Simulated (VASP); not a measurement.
# WS2 (tungsten disulfide, one layer) in VASP: notebook

Runs on WS2 (tungsten disulfide, one layer). Level: PBE. Tasks: single point, relaxation of the atoms.

Everything below comes from runs of VASP 6.6.1. Logs are shortened: lines on timing, memory, paths and dates and some standing lists are left out, and cuts for length are marked.

**1. The cell of the first run**

The cell holds a slab with vacuum, 3 atoms: a = 3.121 Å, b = 3.121 Å, c = 20.000 Å, α = 90.00°, β = 90.00°, γ = 120.00°.

**2. Single point, PBE**

Contents of INCAR:

```
PREC = Accurate
ENCUT = 520
EDIFF = 1E-6
ISMEAR = 0
SIGMA = 0.01
LREAL = False
LASPH = True
NELM = 60
ALGO = Normal
ISIF = 2
LWAVE = False
LCHARG = True
GGA = PE
LELF = True
LVHAR = True
NBANDS = 20
```

Contents of KPOINTS:

```
regular mesh
0
Gamma
  15 15 1
```

Contents of POSCAR:

```
WS2
1.0
    3.1214699999      0.0000000000      0.0000000000
   -1.5607350000      2.7032723171      0.0000000000
    0.0000000000      0.0000000000     20.0000000000
W S
1 2
Direct
    0.3333333333      0.6666666667      0.5000000000
    0.6666666667      0.3333333333      0.5797502872
    0.6666666667      0.3333333333      0.4202497128
```

Potentials or basis: VASP PAW PBE potentials, release 64 (W_sv, S).

The run is started by

```console
$ cat potpaw_PBE.64/W_sv/POTCAR potpaw_PBE.64/S/POTCAR > POTCAR
$ mpirun -np 1 vasp_std > vasp.out
```

OUTCAR:

```text
PREC = Accurate
   ENCUT = 520
   EDIFF = 1E-6
   ISMEAR = 0
   LREAL = False
   LASPH = True
   NELM = 60
   ISIF = 2
   GGA = PE

 ion  position               nearest neighbor table
   1  0.333  0.667  0.500-   2 2.41   3 2.41   2 2.41   3 2.41   2 2.41   3 2.41
   2  0.667  0.333  0.580-   1 2.41   1 2.41   1 2.41
   3  0.667  0.333  0.420-   1 2.41   1 2.41   1 2.41

  LATTYP: Found a hexagonal cell.
 ALAT       =     3.1214699999
 C/A-ratio  =     6.4072376158

  Lattice vectors:

 A1 = (   3.1214699999,   0.0000000000,   0.0000000000)
 A2 = (  -1.5607350000,   2.7032723171,   0.0000000000)
 A3 = (   0.0000000000,   0.0000000000,  20.0000000000)

Analysis of symmetry for initial positions (statically):
=====================================================================
 Subroutine PRICEL returns:
 Original cell was already a primitive cell.

 Routine SETGRP: Setting up the symmetry group for a
 hexagonal supercell.

 Subroutine GETGRP returns: Found 12 space group operations
 (whereof 12 operations were pure point group operations)
 out of a pool of 24 trial point group operations.

The static configuration has the point symmetry D_3h.

Analysis of symmetry for dynamics (positions and initial velocities):
=====================================================================
 Subroutine PRICEL returns:
 Original cell was already a primitive cell.

 Routine SETGRP: Setting up the symmetry group for a
 hexagonal supercell.

 Subroutine GETGRP returns: Found 12 space group operations
 (whereof 12 operations were pure point group operations)
 out of a pool of 24 trial point group operations.

The dynamic configuration has the point symmetry D_3h.

 Subroutine INISYM returns: Found 12 space group operations
 (whereof 12 operations are pure point group operations),
 and found     1 'primitive' translations

----------------------------------------------------------------------------------------

                                     Primitive cell

  volume of cell :     168.7637

  direct lattice vectors                    reciprocal lattice vectors
     3.121470000  0.000000000  0.000000000     0.320361881  0.184961018  0.000000000
    -1.560735000  2.703272317  0.000000000     0.000000000  0.369922036  0.000000000
     0.000000000  0.000000000 20.000000000     0.000000000  0.000000000  0.050000000

  length of vectors
     3.121470000  3.121470000 20.000000000     0.369922036  0.369922036  0.050000000

  position of ions in fractional coordinates (direct lattice)
     0.333333333  0.666666667  0.500000000
     0.666666667  0.333333333  0.579750287
     0.666666667  0.333333333  0.420249713

  ion indices of the primitive-cell ions
   primitive index   ion index
                 1           1
                 2           2
                 3           3

----------------------------------------------------------------------------------------

 KPOINTS: regular mesh

Automatic generation of k-mesh.
 Grid dimensions read from file:
 generate k-points for:   15   15    1

 Generating k-lattice:

  Cartesian coordinates                     Fractional coordinates (reciprocal lattice)
     0.021357459  0.012330735  0.000000000     0.066666667  0.000000000  0.000000000
     0.000000000  0.024661469  0.000000000     0.000000000  0.066666667  0.000000000
     0.000000000  0.000000000  0.050000000     0.000000000  0.000000000  1.000000000

  Length of vectors
     0.024661469  0.024661469  0.050000000

  Shift w.r.t. Gamma in fractional coordinates (k-lattice)
     0.000000000  0.000000000  0.000000000

 Subroutine IBZKPT returns following result:
 ===========================================

 Found     27 irreducible k-points:

 Following reciprocal coordinates:
            Coordinates               Weight
  0.000000  0.000000  0.000000      1.000000
  0.066667 -0.000000  0.000000      6.000000
  0.133333 -0.000000  0.000000      6.000000
  0.200000 -0.000000  0.000000      6.000000
  0.266667 -0.000000  0.000000      6.000000
  0.333333 -0.000000  0.000000      6.000000
[... 16 lines left out ...]
  0.333333  0.200000  0.000000     12.000000
  0.400000  0.200000  0.000000      6.000000
 [... further k-points ...]
   k-points           NKPTS =     27   k-points in BZ     NKDIM =     27   number of bands    NBANDS=     20
   number of dos      NEDOS =    301   number of ions     NIONS =      3
   total plane-waves  NPLWV =  86400
   dimension x,y,z NGX =    24 NGY =   24 NGZ =  150
   dimension x,y,z NGXF=    48 NGYF=   48 NGZF=  300
   ions per type =               1   2
   NGX,Y,Z   is equivalent  to a cutoff of  12.78, 12.78, 12.47 a.u.
   NGXF,Y,Z  is equivalent  to a cutoff of  25.56, 25.56, 24.94 a.u.
 SYSTEM =  unknown system
   PREC   = accura    normal or accurate (medium, high low for compatibility)
   ISTART =      0    job   : 0-new  1-cont  2-samecut
   ICHARG =      2    charge: 1-file 2-atom 10-const
   ISPIN  =      1    spin polarized calculation?
   LNONCOLLINEAR =      F non collinear calculations
   LSORBIT =      F    spin-orbit coupling
   LASPH  =      T    aspherical Exc in radial PAW
   ENCUT  =  520.0 eV  38.22 Ry    6.18 a.u.   5.80  5.80 37.19*2*pi/ulx,y,z
   NELM   =     60;   NELMIN=  2; NELMDL= -5     # of ELM steps
   EDIFF  = 0.1E-05   stopping-criterion for ELM
   LREAL  =      F    real-space projection
[... 7 lines left out ...]
   TEBEG  =    0.0;   TEEND  =   0.0 temperature during run
   PSTRESS=    0.0 pullay stress
   NELECT =      26.0000    total number of electrons
   NUPDOWN=      -1.0000    fix difference up-down
   EMIN   =  10.00;   EMAX   =-10.00  energy-range for DOS
   EFERMI =   0.00;   METHOD = LEGACY
   ISMEAR =     0;   SIGMA  =   0.01  broadening in eV -4-tet -1-fermi 0-gaus
   EFERMI_NEDOS =   21; number of points for ismear=-14 and -15
   IALGO  =     38    algorithm
   IMIX   =      4    mixing-type and parameters
     AMIX     =   0.40;   BMIX     =  1.00
     AMIX_MAG =   1.60;   BMIX_MAG =  1.00
  volume/ion in A,a.u.               =      56.25       379.62
  Fermi-wavevector in a.u.,A,eV,Ry     =   0.877620  1.658460 10.479426  0.770216
  Thomas-Fermi vector in A             =   1.997593
   LORBIT       =      0    0 simple, 1 ext, 2 COOP (PROOUT), +10 PAW based schemes
   GGA     = PE    functional components
   LHFCALC =     F    Hartree Fock is set to
   AEXX    =    0.0000 exact exchange contribution
   IVDW    =     0    specifies the selected vdW correction
   LEPSILON=     F    determine dielectric tensor
   LRPA    =     F    only Hartree local field effects (RPA)
 non-spin polarized calculation
 Gauss-broadening in eV      SIGMA  =   0.01
  energy-cutoff  :      520.00
  volume of cell :      168.76
 maximum number of plane-waves:      4568
 NGX is ok and might be reduce to    24
   NGX = 11   NGY = 11   NGZ = 75

 number of electron      25.9999997 magnetization

 Free energy of the ion-electron system (eV)
  ---------------------------------------------------
  ext. energy  EPLUGINS =         0.00000000
  ---------------------------------------------------
  free energy    TOTEN  =       -23.63066517 eV

  energy without entropy =      -23.63066517  energy(sigma->0) =      -23.63066517

 E-fermi :  -1.5318     XC(G=0):  -3.9466

 val. band max:       -1.6690445465   @ k =   0.3333   0.3333   0.0000
 cond. band min:       0.2658400045   @ k =   0.2000   0.1333   0.0000
 fundamental gap:      1.9348845510
 Fermi energy:        -1.5317588879

 k-point     1 :       0.0000    0.0000    0.0000
  band No.  band energies     occupation
      1     -75.6462      2.00000
      2     -39.9245      2.00000
      3     -39.7045      2.00000
      4     -39.7045      2.00000
      5     -16.5965      2.00000
      6     -15.0068      2.00000
[... 12 lines left out ...]
     19       3.6038      0.00000
     20       4.0364      0.00000

 k-point     2 :       0.0667   -0.0000    0.0000
  band No.  band energies     occupation
      1     -75.6453      2.00000
      2     -39.9213      2.00000
      3     -39.7225      2.00000
      4     -39.7087      2.00000
      5     -16.5178      2.00000
      6     -14.9755      2.00000
[... 12 lines left out ...]
     19       3.6972      0.00000
     20       4.2618      0.00000

 k-point     3 :       0.1333   -0.0000    0.0000
  band No.  band energies     occupation
      1     -75.6426      2.00000
      2     -39.9122      2.00000
      3     -39.7728      2.00000
      4     -39.7204      2.00000
      5     -16.2888      2.00000
      6     -14.8845      2.00000
[... 12 lines left out ...]
     19       3.9704      0.00000
     20       4.6577      0.00000

 k-point     4 :       0.2000   -0.0000    0.0000
  band No.  band energies     occupation
      1     -75.6386      2.00000
      2     -39.8987      2.00000
      3     -39.8462      2.00000
      4     -39.7375      2.00000
      5     -15.9315      2.00000
      6     -14.7432      2.00000
[... 12 lines left out ...]
     19       4.4038      0.00000
     20       5.1006      0.00000

 k-point     5 :       0.2667   -0.0000    0.0000
  band No.  band energies     occupation
      1     -75.6341      2.00000
      2     -39.9295      2.00000
      3     -39.8832      2.00000
      4     -39.7572      2.00000
      5     -15.4837      2.00000
      6     -14.5684      2.00000
[... 12 lines left out ...]
     19       4.9530      0.00000
     20       5.5898      0.00000

 k-point     6 :       0.3333   -0.0000    0.0000
  band No.  band energies     occupation
      1     -75.6297      2.00000
      2     -40.0080      2.00000
      3     -39.8683      2.00000
      4     -39.7759      2.00000
      5     -15.0031      2.00000
      6     -14.3860      2.00000
[... 12 lines left out ...]
     19       5.4827      0.00000
     20       5.6659      0.00000

 k-point     7 :       0.4000    0.0000    0.0000
  band No.  band energies     occupation
      1     -75.6263      2.00000
      2     -40.0687      2.00000
      3     -39.8566      2.00000
      4     -39.7904      2.00000
      5     -14.5751      2.00000
      6     -14.2306      2.00000
[... 12 lines left out ...]
     19       5.7603      0.00000
     20       5.8666      0.00000
[... 277 lines left out ...]
 k-point    20 :       0.4000    0.1333    0.0000
  band No.  band energies     occupation
      1     -75.6236      2.00000
      2     -40.0812      2.00000
      3     -39.8472      2.00000
      4     -39.8400      2.00000
      5     -14.2031      2.00000
      6     -14.0784      2.00000
[... 12 lines left out ...]
     19       6.7486      0.00000
     20       7.0085      0.00000

 k-point    21 :       0.2000    0.2000    0.0000
  band No.  band energies     occupation
      1     -75.6287      2.00000
      2     -39.9910      2.00000
      3     -39.8647      2.00000
      4     -39.8174      2.00000
      5     -14.8865      2.00000
      6     -14.3296      2.00000
[... 12 lines left out ...]
     19       5.8393      0.00000
     20       6.0164      0.00000

 k-point    22 :       0.2667    0.2000    0.0000
  band No.  band energies     occupation
      1     -75.6255      2.00000
      2     -40.0283      2.00000
      3     -39.8537      2.00000
      4     -39.8519      2.00000
      5     -14.4823      2.00000
      6     -14.1701      2.00000
[... 12 lines left out ...]
     19       6.3071      0.00000
     20       6.4876      0.00000

 k-point    23 :       0.3333    0.2000    0.0000
  band No.  band energies     occupation
      1     -75.6233      2.00000
      2     -40.0517      2.00000
      3     -39.8770      2.00000
      4     -39.8463      2.00000
      5     -14.1786      2.00000
      6     -14.0515      2.00000
[... 12 lines left out ...]
     19       6.6120      0.00000
     20       7.1162      0.00000

 k-point    24 :       0.4000    0.2000    0.0000
  band No.  band energies     occupation
      1     -75.6225      2.00000
      2     -40.0596      2.00000
      3     -39.8862      2.00000
      4     -39.8436      2.00000
      5     -14.0641      2.00000
      6     -14.0071      2.00000
[... 12 lines left out ...]
     19       6.6931      0.00000
     20       7.5603      0.00000

 [... further k-points ...]

------------------------ aborting loop because EDIFF is reached ----------------------------------------

  FORCE on cell =-STRESS in cart. coord.  units (eV):
  Direction    XX          YY          ZZ          XY          YZ          ZX
  --------------------------------------------------------------------------------------
  -------------------------------------------------------------------------------------
  Total        2.0859104      2.0859104     -0.0138544     -0.0000000      0.0000000     -0.0000000
  in kB       19.8028305     19.8028305     -0.1315281     -0.0000000      0.0000000     -0.0000000
  external PRESSURE =      13.1580443 kB  Pullay stress =       0.0000000 kB

 VOLUME and BASIS-vectors are now :
 -----------------------------------------------------------------------------
  energy-cutoff  :      520.00
  volume of cell :      168.76
      direct lattice vectors                 reciprocal lattice vectors
     3.121470000  0.000000000  0.000000000     0.320361881  0.184961018  0.000000000
    -1.560735000  2.703272317  0.000000000     0.000000000  0.369922036  0.000000000
     0.000000000  0.000000000 20.000000000     0.000000000  0.000000000  0.050000000

 POSITION                                       TOTAL-FORCE (eV/Angst)
 -----------------------------------------------------------------------------------
     -0.00000      1.80218     10.00000         0.000000     -0.000000      0.000000
      1.56074      0.90109     11.59501        -0.000000      0.000000      0.004814
      1.56074      0.90109      8.40499         0.000000      0.000000     -0.004814
 -----------------------------------------------------------------------------------
    total drift:                               -0.000000      0.000000     -0.000000

  FREE ENERGIE OF THE ION-ELECTRON SYSTEM (eV)
  ---------------------------------------------------
  free  energy   TOTEN  =       -23.6306651660 eV

  energy  without entropy=      -23.6306651660  energy(sigma->0) =      -23.63066517
```

Wall time 1.8 min (1 thread of Intel Xeon Platinum 8259CL at 2.50GHz (Skylake/Cascade Lake), shared host); peak memory 0.31 GiB.

What came out:

* Free energy: -23.6307 eV
* Largest force: 0.005 eV/Å
* Band gap on the k mesh: 1.93 eV, indirect (least direct gap 2.12 eV)

Forces on the atoms (eV/Å):
```
W    0.000  0.000  0.000
S    0.000  0.000  0.005
S    0.000  0.000 -0.005
```

Levels at points of the mesh, in eV from the valence-band top:
```
           k point  band 9  band 10  band 11  band 12  band 13  band 14  band 15  band 16  band 17  band 18
(0.00, 0.00, 0.00)   -2.70    -2.38    -1.44    -1.44    -0.33     3.02     3.02     3.09     3.09     5.02
```

Caveat: spin-orbit coupling is left out, which moves the levels of the heavy elements.

**3. Relaxation of the atoms, PBE**

Contents of INCAR:

```
SYSTEM = WS2
PREC     = Accurate       ! precision mode
ENCUT    = 520            ! plane-wave cutoff, eV
EDIFF    = 1E-6           ! SCF threshold, eV
ISMEAR   = 0              ! smearing method
SIGMA    = 0.01           ! smearing width, eV
LREAL    = .FALSE.        ! projectors in reciprocal space
LASPH    = .TRUE.         ! aspherical terms in the spheres
NELM     = 80             ! most SCF steps
ALGO     = Normal         ! electronic algorithm
ISIF     = 2              ! what is computed and relaxed
LWAVE    = .FALSE.        ! write WAVECAR
LCHARG   = .FALSE.        ! write CHGCAR
GGA      = PE             ! functional
IBRION   = 2              ! ionic algorithm
NSW      = 80             ! ionic steps
EDIFFG   = -0.001         ! ionic threshold
LUSENCCL = .FALSE.
```

Contents of KPOINTS:

```
Automatic mesh
0
G
  15 15 1
  0 0 0
```

Contents of POSCAR:

```
WS2
1.0
    3.1214700000      0.0000000000      0.0000000000
   -1.5607350000      2.7032723170      0.0000000000
    0.0000000000      0.0000000000     20.0000000000
W S
1 2
Direct
    0.3333333330      0.6666666670      0.5000000000
    0.6666666670      0.3333333330      0.5785500000
    0.6666666670      0.3333333330      0.4214500000
```

Potentials or basis: VASP PAW PBE potentials, release 64 (W_sv, S).

The run is started by

```console
$ cat potpaw_PBE.64/W_sv/POTCAR potpaw_PBE.64/S/POTCAR > POTCAR
$ mpirun -np 1 vasp_std > vasp.out
```

Wall time 2.3 min (1 × NVIDIA H100 80GB with 1 thread of AMD EPYC 7R13 (Zen 3), shared host); peak memory 1.4 GiB.

Results (log left out):

| Property | Result |
| --- | --- |
| Free energy | -23.6307 eV |
| Energy gained by relaxing | 4.0 meV/atom |
| Ionic steps | 3 |
| Band gap on the k mesh | 1.93 eV, indirect (least direct gap 2.12 eV) |

The path:
| step | energy change (eV) | largest force (eV/Å) | pressure (GPa) |
| --- | --- | --- | --- |
| 1 | 0.0000 | 0.4956 | 2.17 |
| 2 | -0.0119 | 0.0068 | 1.32 |
| 3 | -0.0119 | 0.0003 | 1.31 |

Final structure:
```
W S
1.0
     3.12147    0.00000    0.00000
    -1.56073    2.70327    0.00000
     0.00000    0.00000   20.00000
W S
1 2
Direct
  0.33333 0.66667 0.50000
  0.66667 0.33333 0.57976
  0.66667 0.33333 0.42024
```

Levels at points of the mesh, in eV from the valence-band top:
```tsv
k point	band 9	band 10	band 11	band 12	band 13	band 14	band 15	band 16	band 17
(0.00, 0.00, 0.00)	-2.70	-2.38	-1.44	-1.44	-0.33	3.02	3.02	3.09	3.09
```

Caveat: spin-orbit coupling is left out, which moves the levels of the heavy elements.
